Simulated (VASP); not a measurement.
Here is a VASP 6.6.1 calculation.

Contents of POSCAR:

```
BIr
1.0
    3.0421080000      0.0000000000      0.0000000000
   -1.5210540000      2.6345430000      0.0000000000
    0.0000000000      0.0000000000      2.7029720000
B Ir
1 1
Direct
    0.3333333333      0.6666666667      0.5000000000
    0.0000000000      0.0000000000      0.0000000000
```

INCAR.step1

```
ALGO     = Normal         # electronic algorithm
EDIFF    = 1E-5           # SCF threshold, eV
EDIFFG   = -0.005         # ionic threshold
ENCUT    = 550            # plane-wave cutoff, eV
GGA      = PE             # functional
GGA_COMPAT= F            
IBRION   = 2              # ionic algorithm
ISIF     = 3              # what is computed and relaxed
ISMEAR   = -1             # smearing method
LASPH    = T              # aspherical terms in the spheres
LCHARG   = F              # write CHGCAR
LREAL    = F              # projectors in reciprocal space
LWAVE    = T              # write WAVECAR
NELM     = 120            # most SCF steps
NELMIN   = 4            
NSW      = 100            # ionic steps
PREC     = Accurate       # precision mode
SIGMA    = 0.1            # smearing width, eV
```

File INCAR.step2:

```
ALGO     = Normal         # electronic algorithm
EDIFF    = 1E-7           # SCF threshold, eV
EDIFFG   = -0.02          # ionic threshold
ENCUT    = 550            # plane-wave cutoff, eV
GGA_COMPAT= F            
IBRION   = 2              # ionic algorithm
ISIF     = 3              # what is computed and relaxed
ISMEAR   = -1             # smearing method
ISTART   = 1            
IVDW     = 12             # dispersion correction
LASPH    = T              # aspherical terms in the spheres
LCHARG   = F              # write CHGCAR
LMIXTAU  = T            
LREAL    = F              # projectors in reciprocal space
LWAVE    = F              # write WAVECAR
METAGGA  = R2SCAN         # meta-GGA
NELM     = 120            # most SCF steps
NELMIN   = 4            
NSW      = 60             # ionic steps
PREC     = Accurate       # precision mode
SIGMA    = 0.1            # smearing width, eV
VDW_A1   = 0.49484001   
VDW_A2   = 5.73083694   
VDW_S6   = 1.0          
VDW_S8   = 0.78981345
```

Contents of KPOINTS:

```
k-points
0
Gamma
  8 8 7
```

Potentials or basis: VASP PAW PBE potentials, release 64 (B, Ir).

Command:

```console
$ cat potpaw_PBE.64/B/POTCAR potpaw_PBE.64/Ir/POTCAR > POTCAR
$ cp INCAR.step1 INCAR
$ mpirun -np 1 vasp_std > vasp.out
$ cp INCAR.step2 INCAR
$ mpirun -np 1 vasp_std > vasp.out
```

Estimate the relaxed cell.

a = 3.026 Å, b = 3.026 Å, c = 2.705 Å, α = 90.00°, β = 90.00°, γ = 120.00°.

Predict the space group after relaxing (to 0.1 Å).

P-6m2 (No. 187).

Step by step:
```csv
step,energy change (eV),largest force (eV/Å),pressure (GPa),volume (Å³)
1,0.0000,0.0000,-2.80,21.66
2,0.0049,0.0000,6.32,21.07
3,-0.0021,0.0000,0.30,21.45
4,-0.0023,0.0000,-0.11,21.45
5,-0.0024,0.0000,0.03,21.45
```

Caveat: the PAW data sets were made with another functional, which shifts forces and pressure a little.

Time and hardware: the r2SCAN+D3(BJ) cell relaxation behind this (2 atoms in its input) took 2.8 min on one MPI rank of Intel Xeon 8481C. The host was shared with other jobs, which can slow a run.
